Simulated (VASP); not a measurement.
Crystal: Sr2SeO.

```
CELL_PARAMETERS angstrom
4.13159 0.00000 0.00000
0.00000 4.13159 0.00000
0.00000 0.00000 5.85074
ATOMIC_POSITIONS crystal
O 0.00000 0.00000 0.00000
Sr 0.00000 0.00000 0.50000
Sr 0.50000 0.50000 0.00000
Se 0.50000 0.50000 0.50000
```

Base run:

- Program: VASP 6.6.1
- Functional: PBE
- Dispersion: D3(BJ)
- Potentials or basis: VASP PAW PBE potentials, release 64 (O, Sr_sv, Se)
- Cutoff: 600 eV
- k mesh: 4 × 4 × 4
- Occupations: gaussian, width 0.01 eV
- Spin: no spin polarisation

Its results: band gap on the k mesh 1.97 eV; pressure -0.7 GPa.

Task: The run is repeated on the same cell with these changes: dispersion from D3(BJ) to none. What comes out?

Result: Band gap on the k mesh 1.97 eV; pressure 1.0 GPa.

Dispersion adds attraction, which lowers the pressure at fixed volume and, as a term added to the energy, leaves the levels alone.

A k mesh can miss the band edges.

Wall times with 4 atoms in the input: PBE single point, 50 s; PBE+D3(BJ) single point, 86 s. They ran on one MPI rank of Intel Xeon 8481C. Launch command: `mpirun -np 1 vasp_std > vasp.out`. Each time covers all that its run computed. The hosts were shared, so the times are rough.
